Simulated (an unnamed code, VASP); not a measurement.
B2W2O: VASP beside the unnamed code

```
B W O
1.0
     2.87555    0.00000    0.00000
    -1.43777    2.49030    0.00000
     0.00000    0.00000    7.06913
B W O
2 2 1
Direct
  0.33333 0.66667 0.95908
  0.66667 0.33333 0.04092
  0.33333 0.66667 0.26630
  0.66667 0.33333 0.73370
  0.00000 0.00000 0.50000
```

Alike in both runs: task relaxation of cell and atoms; functional PBE; k mesh 18 × 18 × 6; occupations gaussian, width 0.1 eV; no spin polarisation.

|  | VASP | unnamed code |
| --- | --- | --- |
| version | VASP 6.6.1 | unnamed code |
| potentials or method | VASP PAW PBE potentials, release 64 (B, W_sv, O) | scalar-relativistic, plane waves, PAW |
| plane-wave cutoff (eV) | 600 | 420 |
| valence electrons in the cell | 40 | 40 |

|  | VASP | unnamed code | unnamed code less VASP |
| --- | --- | --- | --- |
| gap on the k mesh at the Fermi level, each at its own relaxed structure (eV) | none | none | - |
| relaxed volume (Å³/atom) | 10.15 | 10.12 | -0.025 |
| relaxed length of the cell vector where the two differ most in proportion (Å) | 2.877 | 2.874 | -0.0024 |

A gap of «none» marks a metal or a gap that the smearing closes.

Neither program's run includes spin-orbit coupling.

Time and hardware:

|  | VASP | unnamed code |
| --- | --- | --- |
| wall time | not given | 50 s |
| run on | 1 core | 1 thread |
| processor | virtual AMD Turin | Intel Xeon at 2.7 GHz |
| launch command | `mpirun -np 1 vasp_std > vasp.out` | `dft run input.yaml --threads 1 --pin off --max-ram 2560MiB --backend cpu --events-out ev --progress --plain --runs-dir out` |

Each run was timed once on a host shared with other jobs, which can slow it. The unnamed code's time covers its whole relaxation, of 4 steps. The unnamed code was a development build.
